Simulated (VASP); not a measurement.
TaN, 10 atoms in the cell. The cell holds a slab with vacuum, 10 atoms: a = 3.069 Å, b = 3.069 Å, c = 24.680 Å, α = 90.00°, β = 90.00°, γ = 90.00°. 

```yaml
Program: VASP 6.6.1
Task: single point
Functional: PBE
Potentials_or_basis: VASP PAW PBE potentials, release 64 (Ta_pv, N)
Cutoff: 520 eV
k_mesh: 12 × 12 × 1
Occupations: gaussian, width 0.05 eV
Spin: no spin polarisation
Dipole_correction: yes
Further_INCAR_settings: ALGO = Normal; EDIFF = 1e-06; NBANDS = 51; NELMDL = -8
```

Potentials or basis: VASP PAW PBE potentials, release 64 (Ta_pv, N).

Command:

```sh
$ cat potpaw_PBE.64/Ta_pv/POTCAR potpaw_PBE.64/N/POTCAR > POTCAR
$ mpirun -np 1 vasp_std > vasp.out
```

Hardware: 1 thread of Oxide Virtual Turin-like Processor, with other jobs on the host.

**Question.** Estimate the wall time of this run.

**Answer.** Wall time 22 min on 1 thread of Oxide Virtual Turin-like Processor, with other jobs on the host, peak memory 0.43 GiB. Counts: scf iterations 30, k points 28.
